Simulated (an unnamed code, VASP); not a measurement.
**One calculation of SiGe, two programs**

```
CELL_PARAMETERS angstrom
3.79355 0.00000 0.00000
-1.89678 3.28531 0.00000
0.00000 0.00000 6.26655
ATOMIC_POSITIONS crystal
Si 0.66667 0.33333 0.87455
Si 0.33333 0.66667 0.37455
Ge 0.66667 0.33333 0.50045
Ge 0.33333 0.66667 0.00045
```

Alike in both runs: task single point; functional PBEsol; k mesh 12 × 12 × 6; occupations gaussian, width 0.03 eV; no spin polarisation.

|  | VASP | unnamed code |
| --- | --- | --- |
| version | VASP 6.6.1 | unnamed code |
| potentials or method | VASP PAW PBE potentials, release 64 (Si, Ge_d) | scalar-relativistic, plane waves, PAW |
| plane-wave cutoff (eV) | 520 | 420 |
| valence electrons in the cell | 36 | 36 |

```tsv
	VASP	unnamed code	unnamed code less VASP
gap on the k mesh at the Fermi level (eV)	0.20	0.20	0.000
least direct gap on the mesh (eV)	0.64	0.64	-0.005
pressure (GPa)	8.1	8.2	+0.01
traceless stress, the component that is largest in VASP (GPa)	0.06	0.07	+0.005
rms of the force components (eV/Å)	0.022	0.022	+0.0004
```

VASP's potentials were made for PBE, not for PBEsol, and the unnamed code warns of the same on its side. Atom by atom the forces differ by 0.000 eV/Å (rms over components).

Time and hardware:

|  | VASP | unnamed code |
| --- | --- | --- |
| wall time | not given | 17 s |
| run on | 1 core | 1 thread |
| processor | Intel Xeon Platinum 8259CL (Skylake/Cascade Lake) | Intel Xeon Platinum 8259CL (Skylake/Cascade Lake) |
| launch command | `mpirun -np 1 vasp_std > vasp.out` | `dft run input.yaml --threads 1 --pin off --max-ram 2048MiB --backend cpu --events-out ev --progress --plain --runs-dir out` |

Each time is that of a single run on a shared host, so it is rough. A time includes anything else that the run computed. The unnamed code was a development build. These times show the scale of the cost.
